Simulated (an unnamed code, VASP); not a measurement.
GaH in VASP and in the unnamed code

```
CELL_PARAMETERS angstrom
0.00000 2.19987 2.19987
2.19987 0.00000 2.19987
2.19987 2.19987 0.00000
ATOMIC_POSITIONS crystal
Ga 0.00000 0.00000 0.00000
H 0.50000 0.50000 0.50000
```

Change from the starting cell: species swapped into the NbC type (Fm-3m, No. 225).

Alike in both runs: task relaxation of cell and atoms; functional PBE; k mesh 5 × 5 × 5; occupations gaussian, width 0.15 eV; no spin polarisation.

|  | VASP | unnamed code |
| --- | --- | --- |
| version | VASP 6.6.1 | unnamed code |
| potentials or method | VASP PAW PBE potentials, release 64 (Ga_d, H) | scalar-relativistic, plane waves, PAW |
| plane-wave cutoff (eV) | 500 | 420 |
| valence electrons in the cell | 14 | 14 |

```tsv
	VASP	unnamed code	unnamed code less VASP
gap on the k mesh at the Fermi level, each at its own relaxed structure (eV)	none	none	-
relaxed volume (Å³/atom)	12.14	12.29	+0.151
relaxed length of the cell vector where the two differ most in proportion (Å)	3.250	3.264	+0.0134
```

A gap of «none» marks a metal or a gap that the smearing closes.

The k mesh is coarse, so the values compare programs but aren't converged.

Time and hardware:

- unnamed code: 1.4 s of wall time on 1 thread of an Arm Neoverse V1, started by `dft run input.yaml --threads 1 --pin off --max-ram 2560MiB --backend cpu --events-out ev --progress --plain --runs-dir out`.

Each time is that of a single run on a shared host, so it is rough. The unnamed code's time covers its whole relaxation, of 3 steps. The unnamed code was a development build. These times show the scale of the cost.
